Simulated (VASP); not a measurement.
Set up this calculation in VASP 6.6.1, as the native input.

```yaml
Task: single point
Functional: PBE
Potentials_or_basis: VASP PAW PBE potentials, release 64 (Mg, C)
Cutoff: 600 eV
k_mesh: 6 × 6 × 6
Occupations: gaussian, width 0.1 eV
Spin: no spin polarisation
Dipole_correction: no
Further_INCAR_settings: ALGO = Normal; EDIFF = 1e-06; NBANDS = 20
```

The structure of Mg3C lies in POSCAR:

```
Mg3C
1.0
    5.1274674535      0.0000000000      0.0000000000
    0.0000000000      5.1274674535      0.0000000000
    0.0000000000      0.0000000000      5.1274674535
Mg C
6 2
Direct
    0.0000000000      0.5000000000      0.2500000000
    0.0000000000      0.5000000000      0.7500000000
    0.2500000000      1.0000000000      0.5000000000
    0.7500000000      1.0000000000      0.5000000000
    0.5000000000      0.7500000000      0.0000000000
    0.5000000000      0.2500000000      0.0000000000
    0.0000000000      0.0000000000      1.0000000000
    0.5000000000      0.5000000000      0.5000000000
```

One way to write it, as run:

INCAR

```
SYSTEM = Mg3C
PREC = Accurate
ENCUT = 600
EDIFF = 1E-6
ISMEAR = 0
SIGMA = 0.1
LREAL = .False.
LASPH = .True.
NELM = 120
ALGO = Normal
ISIF = 2
LWAVE = .False.
LCHARG = .True.
GGA = PE
LELF = .True.
LVHAR = .True.
NBANDS = 20
GGA_COMPAT = .False.
```

KPOINTS

```
Automatic mesh
0
Gamma
  6 6 6
  0 0 0
```

Potentials or basis: VASP PAW PBE potentials, release 64 (Mg, C).

Command:

```sh
$ cat potpaw_PBE.64/Mg/POTCAR potpaw_PBE.64/C/POTCAR > POTCAR
$ mpirun -np 1 vasp_std > vasp.out
```

It gave:

- Pressure: -0.1 GPa
- Band gap on the k mesh: zero (bands 10 and 11 overlap by 3.00 eV)

Run time: 45 s on 1 thread of Intel Xeon 8481C, on a shared host, peak memory 0.28 GiB.
